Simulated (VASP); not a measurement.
# Sn16O17 (a cell with a defect) in VASP: single point with PBE

Aim: the single point of Sn16O17 (a cell with a defect) with PBE.

Everything below comes from runs of VASP 6.6.1. Logs are shortened: lines on timing, memory, paths and dates and some standing lists are left out, and cuts for length are marked.

## Step 1: The cell of the first run

The cell holds a defect, 33 atoms: a = 9.248 Å, b = 9.248 Å, c = 9.248 Å, α = 107.47°, β = 107.47°, γ = 113.56°.

## Step 2: Single point, PBE, collinear spin (with an interstitial atom, then relaxed in part)

INCAR

```
  PREC = Accurate
  ENCUT = 520
  EDIFF = 1E-7
  ISMEAR = 0
  SIGMA = 0.02
  LREAL = Auto
  LASPH = True
  NELM = 150
  ALGO = Normal
  ISIF = 2
  LWAVE = False
  LCHARG = False
  ISPIN = 2
  MAGMOM = 0 0 0 0 0.091 0.091 0 0 0.091 0 0 0.091 0 0.091 0 0.091 0 0 0 0 0 0.091 0 0.091 0 0 0 0 0 0 0.091 0.091 0.091
  LORBIT = 11
  GGA = PE
  NBANDS = 189
  NELECT = 327.0
  LUSENCCL = False
```

KPOINTS

```
regular mesh
0
Gamma
  3 3 3
```

POSCAR

```
Sn16O17
1.0
   -7.7365256589      0.0000000000     -5.0662403107
    7.7365256589      0.0000000000     -5.0662403107
    0.0000000000     -7.7365256589      5.0662403107
Sn O
16 17
Direct
    0.2557065299      0.7557065299      0.2500000000
    0.5045239146      0.0049066094      0.7500000000
    0.5045239146      0.5045239146      0.2496173052
    0.0049066094      0.0049066094      0.2503826948
    0.2541139050      0.2541139050      0.7500000000
    0.7882475450      0.7882475450      0.7500000000
    0.7557065299      0.2557065299      0.2500000000
    0.0049066094      0.5045239146      0.7500000000
    0.7326308017      0.4915319085     -0.0089011068
    0.9891299695      0.7304448385      0.4913148690
    0.9891299695      0.2478151004      0.0086851310
    0.4915319085      0.7326308017     -0.0089011068
    0.7304448385      0.9891299695      0.4913148690
    0.2504330153      0.4915319085      0.5089011068
    0.2478151004      0.9891299695      0.0086851310
    0.4915319085      0.2504330153      0.5089011068
    0.7451405949      0.4962202698      0.2508154615
   -0.0021212213      0.7488359900      0.7500000000
   -0.0045951917      0.2443251334      0.2491845385
    0.4962202698      0.7451405949      0.2508154615
    0.7488359900     -0.0021212213      0.7500000000
    0.2430069298      0.4942024805      0.7500000000
    0.2443251334     -0.0045951917      0.2491845385
    0.4942024805      0.2430069298      0.7500000000
    0.7488359900      0.7488359900      0.5009572114
    0.9978787787      0.9978787787      0.9990427886
   -0.0045951917      0.4962202698      0.5010796750
    0.4962202698     -0.0045951917      0.5010796750
    0.7451405949      0.2443251334      0.9989203250
    0.2443251334      0.7451405949      0.9989203250
    0.2430069298      0.2430069298      0.4988044493
    0.4942024805      0.4942024805      1.0011955507
    0.5955202931      0.5955202931      0.7500000000
```

Potentials or basis: VASP PAW PBE potentials, release 64 (Sn_d, O).

On the command line:

```sh
cat potpaw_PBE.64/Sn_d/POTCAR potpaw_PBE.64/O/POTCAR > POTCAR
mpirun -np 1 vasp_std > vasp.out
```

OUTCAR:

```text
PREC = Accurate
   ENCUT = 520
   EDIFF = 1E-7
   ISMEAR = 0
   LREAL = Auto
   LASPH = True
   NELM = 150
   ISIF = 2
   ISPIN = 2
   LORBIT = 11
   GGA = PE
   NELECT = 327.0

 ion  position               nearest neighbor table
   1  0.256  0.756  0.250-  20 2.26  23 2.26  28 2.26  30 2.26  13 3.54  15 3.54  16 3.71  12 3.71

   2  0.505  0.005  0.750-  24 2.24  28 2.25  29 2.25  21 2.29  13 3.63  11 3.63  16 3.64   9 3.64

   3  0.505  0.505  0.250-  32 2.24  20 2.25  17 2.25  25 2.29  10 3.63  13 3.63  12 3.64   9 3.64
[... 28 lines left out ...]
  18  0.998  0.749  0.750-   6 2.11   8 2.29  15 2.32  10 2.32
  19  0.995  0.244  0.249-  11 2.22   4 2.25   7 2.26  14 2.36
  20  0.496  0.745  0.251-  13 2.22   3 2.25   1 2.26  12 2.36
  21  0.749  0.998  0.750-   6 2.11   2 2.29  11 2.32  13 2.32
  22  0.243  0.494  0.750-   8 2.24  14 2.24  12 2.24   5 2.26
[... 8 lines left out ...]
  31  0.243  0.243  0.499-   4 2.24  14 2.24  16 2.24   5 2.26
  32  0.494  0.494  0.001-   3 2.24   9 2.24  12 2.24   5 2.26
  33  0.596  0.596  0.750-   6 1.95   9 2.84  12 2.84  14 2.84  16 2.84

  LATTYP: Found a body centered tetragonal cell.
 ALAT       =    10.9410995125
 C/A-ratio  =     0.9260934525

  Lattice vectors:

 A1 = (  -7.7365256589,   0.0000000000,  -5.0662403107)
 A2 = (   7.7365256589,   0.0000000000,  -5.0662403107)
 A3 = (   0.0000000000,  -7.7365256589,   5.0662403107)

Analysis of symmetry for initial positions (statically):
=====================================================================
 Subroutine PRICEL returns:
 Original cell was already a primitive cell.

 Routine SETGRP: Setting up the symmetry group for a
 body centered tetragonal supercell.

 Subroutine GETGRP returns: Found  8 space group operations
 (whereof  2 operations were pure point group operations)
 out of a pool of 16 trial point group operations.

The static configuration has the point symmetry C_1h.
 The point group associated with its full space group is C_4v.

Analysis of symmetry for dynamics (positions and initial velocities):
=====================================================================
 Subroutine PRICEL returns:
 Original cell was already a primitive cell.

 Routine SETGRP: Setting up the symmetry group for a
 body centered tetragonal supercell.

 Subroutine GETGRP returns: Found  8 space group operations
 (whereof  2 operations were pure point group operations)
 out of a pool of 16 trial point group operations.

The dynamic configuration has the point symmetry C_1h.
 The point group associated with its full space group is C_4v.

Analysis of structural, dynamic, and magnetic symmetry:
=====================================================================
 Subroutine PRICEL returns:
 Original cell was already a primitive cell.

 Routine SETGRP: Setting up the symmetry group for a
 body centered tetragonal supercell.

 Subroutine GETGRP returns: Found  8 space group operations
 (whereof  2 operations were pure point group operations)
 out of a pool of 16 trial point group operations.

The overall configuration has the point symmetry C_1h.
 The point group associated with its full space group is C_4v.

 Subroutine INISYM returns: Found  8 space group operations
 (whereof  2 operations are pure point group operations),
 and found     1 'primitive' translations

----------------------------------------------------------------------------------------

                                     Primitive cell

  volume of cell :     606.4678

  direct lattice vectors                    reciprocal lattice vectors
    -7.736525659  0.000000000 -5.066240311    -0.064628494 -0.064628494 -0.098692515
     7.736525659  0.000000000 -5.066240311     0.064628494 -0.064628494 -0.098692515
     0.000000000 -7.736525659  5.066240311     0.000000000 -0.129256987 -0.000000000

  length of vectors
     9.247735948  9.247735948  9.247735948     0.134513557  0.134513557  0.129256987

  position of ions in fractional coordinates (direct lattice)
     0.255706530  0.755706530  0.250000000
     0.504523915  0.004906609  0.750000000
     0.504523915  0.504523915  0.249617305
     0.004906609  0.004906609  0.250382695
     0.254113905  0.254113905  0.750000000
     0.788247545  0.788247545  0.750000000
[... 25 lines left out ...]
     0.494202481  0.494202481  0.001195551
     0.595520293  0.595520293  0.750000000

[... 63 lines left out ...]
            Coordinates               Weight
  0.000000  0.000000  0.000000      1.000000
  0.333333  0.000000  0.000000      8.000000
  0.333333  0.333333  0.000000      8.000000
 -0.333333  0.333333  0.000000      4.000000
 -0.333333  0.333333  0.333333      4.000000
 -0.333333 -0.333333  0.333333      2.000000
   k-points           NKPTS =      6   k-points in BZ     NKDIM =      6   number of bands    NBANDS=    189
   number of dos      NEDOS =    301   number of ions     NIONS =     33
   total plane-waves  NPLWV = 343000
   dimension x,y,z NGX =    70 NGY =   70 NGZ =   70
   dimension x,y,z NGXF=   140 NGYF=  140 NGZF=  140
   ions per type =              16  17
   NGX,Y,Z   is equivalent  to a cutoff of  12.58, 12.58, 12.58 a.u.
   NGXF,Y,Z  is equivalent  to a cutoff of  25.17, 25.17, 25.17 a.u.
 SYSTEM =  unknown system
   PREC   = accura    normal or accurate (medium, high low for compatibility)
   ISTART =      0    job   : 0-new  1-cont  2-samecut
   ICHARG =      2    charge: 1-file 2-atom 10-const
   ISPIN  =      2    spin polarized calculation?
   LNONCOLLINEAR =      F non collinear calculations
   LSORBIT =      F    spin-orbit coupling
   LASPH  =      T    aspherical Exc in radial PAW
   ENCUT  =  520.0 eV  38.22 Ry    6.18 a.u.  17.19 17.19 17.19*2*pi/ulx,y,z
   NELM   =    150;   NELMIN=  2; NELMDL= -5     # of ELM steps
   EDIFF  = 0.1E-06   stopping-criterion for ELM
   LREAL  =      T    real-space projection
   EDIFFG = 0.1E-05   stopping-criterion for IOM
   NSW    =      0    number of steps for IOM
   IBRION =     -1    ionic relax: 0-MD 1-quasi-New 2-CG
   NFREE  =      0    steps in history (QN), initial steepest desc. (CG)
   ISIF   =      2    stress and relaxation
   ISYM   =      2    0-nonsym 1-usesym 2-fastsym
   POTIM  = 0.5000    time-step for ionic-motion
   TEBEG  =    0.0;   TEEND  =   0.0 temperature during run
   PSTRESS=    0.0 pullay stress
   NELECT =     327.0000    total number of electrons
   NUPDOWN=      -1.0000    fix difference up-down
   EMIN   =  10.00;   EMAX   =-10.00  energy-range for DOS
   EFERMI =   0.00;   METHOD = LEGACY
   ISMEAR =     0;   SIGMA  =   0.02  broadening in eV -4-tet -1-fermi 0-gaus
   EFERMI_NEDOS =   21; number of points for ismear=-14 and -15
   IALGO  =     38    algorithm
   IMIX   =      4    mixing-type and parameters
     AMIX     =   0.40;   BMIX     =  1.00
     AMIX_MAG =   1.60;   BMIX_MAG =  1.00
  volume/ion in A,a.u.               =      18.38       124.02
  Fermi-wavevector in a.u.,A,eV,Ry     =   1.332462  2.517988 24.156533  1.775455
  Thomas-Fermi vector in A             =   2.461395
   LORBIT       =     11    0 simple, 1 ext, 2 COOP (PROOUT), +10 PAW based schemes
   GGA     = PE    functional components
   LHFCALC =     F    Hartree Fock is set to
   AEXX    =    0.0000 exact exchange contribution
   IVDW    =     0    specifies the selected vdW correction
   LEPSILON=     F    determine dielectric tensor
   LRPA    =     F    only Hartree local field effects (RPA)
 spin polarized calculation
 Gauss-broadening in eV      SIGMA  =   0.02
  energy-cutoff  :      520.00
  volume of cell :      606.47
 maximum number of plane-waves:     16347
 NGX is ok and might be reduce to    70

 number of electron     326.9999989 magnetization       0.0007893

 number of electron     326.9999989 magnetization      -0.0002145

 Free energy of the ion-electron system (eV)
  ---------------------------------------------------
  ext. energy  EPLUGINS =         0.00000000
  ---------------------------------------------------
  free energy    TOTEN  =      -180.93738719 eV

  energy without entropy =     -180.93531872  energy(sigma->0) =     -180.93635295

 E-fermi :   7.3889     XC(G=0):  -9.9591

 val. band max:        7.3705172094   @ k =   0.3333   0.0000   0.0000
 cond. band min:       7.4146846292   @ k =   0.3333   0.0000   0.0000
 fundamental gap:      0.0441674198
 Fermi energy:         7.3889070707

 spin component 1

 k-point     1 :       0.0000    0.0000    0.0000
  band No.  band energies     occupation
      1     -15.9969      1.00000
      2     -15.9311      1.00000
      3     -15.7736      1.00000
      4     -15.7736      1.00000
      5     -15.6135      1.00000
      6     -15.5316      1.00000
[... 1057 lines left out ...]
    174       8.7725      0.00000
    175       8.8614      0.00000
 Fermi energy:         7.3889070707

 spin component 2

 k-point     1 :       0.0000    0.0000    0.0000
  band No.  band energies     occupation
      1     -15.9969      1.00000
      2     -15.9311      1.00000
      3     -15.7736      1.00000
      4     -15.7736      1.00000
      5     -15.6135      1.00000
      6     -15.5316      1.00000
[... 1057 lines left out ...]
    174       8.7725      0.00000
    175       8.8614      0.00000
 [bands above 175 left out]

------------------------ aborting loop because EDIFF is reached ----------------------------------------

  FORCE on cell =-STRESS in cart. coord.  units (eV):
  Direction    XX          YY          ZZ          XY          YZ          ZX
  --------------------------------------------------------------------------------------
  -------------------------------------------------------------------------------------
  Total       10.7322678     10.7322678      8.7691441      0.0000000      0.0000000      0.0000000
  in kB       28.3526959     28.3526959     23.1664808      0.0000000      0.0000000      0.0000000
  external PRESSURE =      26.6239575 kB  Pullay stress =       0.0000000 kB

 VOLUME and BASIS-vectors are now :
 -----------------------------------------------------------------------------
  energy-cutoff  :      520.00
  volume of cell :      606.47
      direct lattice vectors                 reciprocal lattice vectors
    -7.736525659  0.000000000 -5.066240311    -0.064628494 -0.064628494 -0.098692515
     7.736525659  0.000000000 -5.066240311     0.064628494 -0.064628494 -0.098692515
     0.000000000 -7.736525659  5.066240311     0.000000000 -0.129256987 -0.000000000

 POSITION                                       TOTAL-FORCE (eV/Angst)
 -----------------------------------------------------------------------------------
      3.86826     -1.93413     -3.85750        -0.000000      0.000000      0.061919
     -3.86530     -5.80239      1.21878        -0.001904      0.000000      0.060469
      0.00000     -1.93117     -3.84746         0.000000     -0.001904      0.060469
      0.00000     -1.93709      1.21878         0.000000      0.001904      0.060469
      0.00000     -5.80239      1.22488         0.000000      0.000000      0.055974
      0.00000     -5.80239     -4.18722         0.000000      0.000000      0.012835
[... 25 lines left out ...]
      0.00000     -0.00925     -5.00144         0.000000     -0.012481      0.001635
      0.00000     -5.80239     -2.23442         0.000000      0.000000      0.126844
 -----------------------------------------------------------------------------------
    total drift:                               -0.000007      0.000026      0.038836

  FREE ENERGIE OF THE ION-ELECTRON SYSTEM (eV)
  ---------------------------------------------------
  free  energy   TOTEN  =      -180.9373871908 eV

  energy  without entropy=     -180.9353187165  energy(sigma->0) =     -180.93635295

 total charge

# of ion       s       p       d       tot
------------------------------------------
    1        1.264   0.766  10.059  12.089
    2        1.265   0.769  10.059  12.094
    3        1.265   0.769  10.059  12.094
    4        1.265   0.769  10.059  12.094
    5        1.278   0.754  10.057  12.088
    6        0.989   1.064  10.270  12.323
[... 25 lines left out ...]
   32        1.577   3.424   0.000   5.002
   33        1.586   3.349   0.000   4.935
--------------------------------------------------
tot         46.978  70.359 161.106 278.443

 magnetization (x)

# of ion       s       p       d       tot
------------------------------------------
    1        0.000  -0.000  -0.000  -0.000
    2       -0.000  -0.000  -0.000  -0.000
    3       -0.000  -0.000  -0.000  -0.000
    4       -0.000  -0.000  -0.000  -0.000
    5        0.000  -0.000  -0.000  -0.000
    6       -0.000  -0.000  -0.000  -0.000
[... 25 lines left out ...]
   32       -0.000   0.000   0.000   0.000
   33       -0.000  -0.000   0.000  -0.000
--------------------------------------------------
tot         -0.000  -0.000  -0.000  -0.000
```

Wall time 4 min (1 × NVIDIA H100 80GB with 1 thread of AMD EPYC 7R13 (Zen 3), shared host); peak memory 2.2 GiB.

What came out:

```yaml
Free_energy: -180.9374 eV
Largest_force: 0.127 eV/Å
Net_moment: 0.00 μB per cell
Valence_electrons_inside_the_program's_atomic_spheres: Sn 12.09, 12.32, 12.06, 12.10 (each value once); O 4.99, 5.00, 4.93 (each value once)
```

Forces in eV/Å, atoms in the order of the input:
```
Sn   0.000  0.000  0.062
Sn  -0.002  0.000  0.060
Sn   0.000 -0.002  0.060
Sn   0.000  0.002  0.060
Sn   0.000  0.000  0.056
Sn   0.000  0.000  0.013
Sn   0.000  0.000  0.062
Sn   0.002  0.000  0.060
Sn  -0.007 -0.007 -0.056
Sn   0.007 -0.007 -0.072
Sn  -0.007  0.007 -0.072
Sn   0.007 -0.007 -0.056
Sn  -0.007 -0.007 -0.072
Sn   0.007  0.007 -0.056
Sn   0.007  0.007 -0.072
Sn  -0.007  0.007 -0.056
O   -0.003  0.001  0.004
O   -0.052  0.000 -0.022
O    0.003 -0.001  0.004
O    0.003  0.001  0.004
O    0.052  0.000 -0.022
O    0.012  0.000  0.002
O   -0.003 -0.001  0.004
O   -0.012  0.000  0.002
O    0.000  0.052 -0.022
O    0.000 -0.052 -0.022
O   -0.001  0.003  0.004
O    0.001  0.003  0.004
O    0.001 -0.003  0.004
O   -0.001 -0.003  0.004
O    0.000  0.012  0.002
O    0.000 -0.012  0.002
O    0.000  0.000  0.127
```

Caveat: the cell carries a net charge on a neutralising background, which shifts energy and pressure; the cell differs from its parent crystal (with an interstitial atom, then relaxed in part); the cell is charged against a uniform background, so pressure and absolute levels hang on convention; spin-orbit coupling is left out, which moves the levels of the heavy elements.
